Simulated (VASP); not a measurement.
Wanted: the native input for a VASP 6.6.1 run.

```yaml
Task: single point
Functional: PBEsol
Potentials_or_basis: VASP PAW PBE potentials, release 64 (Sb)
Cutoff: 400 eV
k_mesh: 14 × 14 × 14
Occupations: fermi-dirac, width 0.05 eV
Spin: no spin polarisation
Dipole_correction: no
k_mesh_for_the_DOS: 21 × 21 × 21
Occupations_for_the_DOS: tetrahedron
Further_INCAR_settings: ALGO = Normal; EDIFF = 1e-06
```

Sb:

```
Sb
1.0
     2.97765    0.00000    0.00000
     0.00000    2.97765    0.00000
     0.00000    0.00000    2.97765
Sb
1
Cartesian
  0.0000 0.0000 0.0000
```

This isn't the form of Sb at room conditions, which is rhombohedral.

These files were run (other wordings do the same):

POSCAR

```
Sb
1.0
    2.9776475891      0.0000000000      0.0000000000
    0.0000000000      2.9776475891      0.0000000000
    0.0000000000      0.0000000000      2.9776475891
Sb
1
Direct
    0.0000000000      0.0000000000      0.0000000000
```

INCAR.step1

```
PREC = Accurate
ENCUT = 400
EDIFF = 1E-6
ISMEAR = -1
SIGMA = 0.05
LREAL = False
LASPH = True
NELM = 120
ALGO = Normal
ISIF = 2
LWAVE = False
LCHARG = True
GGA = PS
NBANDS = 8
GGA_COMPAT = False
NEDOS = 2001
LORBIT = 11
```

KPOINTS.step1

```
Automatic mesh
0
Gamma
  14 14 14
```

INCAR.step2

```
PREC = Accurate
ENCUT = 400
EDIFF = 1E-6
ISMEAR = -5
SIGMA = 0.05
LREAL = False
LASPH = True
NELM = 120
ALGO = Normal
ISIF = 2
LWAVE = False
LCHARG = False
GGA = PS
LORBIT = 11
NEDOS = 1001
ICHARG = 11
GGA_COMPAT = False
```

KPOINTS.step2

```
Automatic mesh
0
Gamma
  21 21 21
```

Potentials or basis: VASP PAW PBE potentials, release 64 (Sb).

Command:

```bash
$ cat potpaw_PBE.64/Sb/POTCAR > POTCAR
$ cp INCAR.step1 INCAR
$ cp KPOINTS.step1 KPOINTS
$ mpirun -np 1 vasp_std > vasp.out
$ cp INCAR.step2 INCAR
$ cp KPOINTS.step2 KPOINTS
$ mpirun -np 1 vasp_std > vasp.out
```

It gave:

| Property | Result |
| --- | --- |
| Valence electrons inside the program's atomic spheres | Sb 2.44 |

Caveat: an odd number of electrons without spin polarisation forces a metal; a magnetic or distorted state may lie lower.

Run time: 37 s on 1 thread of Intel Xeon 8259CL (shared host), peak memory 0.15 GiB.
